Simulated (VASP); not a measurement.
A run of VASP 6.6.1 is set up as follows.

Contents of INCAR:

```
SYSTEM = MgSe
ALGO = Normal
EDIFF = 1E-6
ENCUT = 600
GGA = PS
GGA_COMPAT = .False.
ISIF = 2
ISMEAR = -1
LASPH = .True.
LCHARG = .False.
LREAL = .False.
LWAVE = .False.
NBANDS = 16
NELM = 120
PREC = Accurate
SIGMA = 0.01
```

Contents of KPOINTS:

```
k-points
0
Gamma
  7 7 4
  0 0 0
```

File POSCAR:

```
MgSe
1.0
    4.1644133652      0.0000000000      0.0000000000
   -2.0822066826      3.6064877661      0.0000000000
    0.0000000000      0.0000000000      6.7245887279
Mg Se
2 2
Direct
    0.6666666667      0.3333333333      0.4983122400
    0.3333333333      0.6666666667      0.9983122400
    0.6666666667      0.3333333333      0.8766877600
    0.3333333333      0.6666666667      0.3766877600
```

Potentials or basis: VASP PAW PBE potentials, release 64 (Mg, Se).

Run with:

```console
$ cat potpaw_PBE.64/Mg/POTCAR potpaw_PBE.64/Se/POTCAR > POTCAR
$ mpirun -np 1 vasp_std > vasp.out
```

Task: Estimate the largest force.

Result: 0.017 eV/Å.

Task: Estimate the band gap on the k mesh.

Result: 2.70 eV, direct.

Task: Estimate the pressure.

Result: 1.8 GPa.

Stress tensor (GPa, compression positive):
```
1.87 0.00 0.00
0.00 1.87 0.00
0.00 0.00 1.76
```

Caveat: the PAW data sets were made with another functional, which shifts forces and pressure a little.

The PBEsol single point behind this (4 atoms in its input) took 33 s of wall time on one MPI rank of Intel Xeon Platinum 8488C (Sapphire Rapids). The host was shared with other jobs.
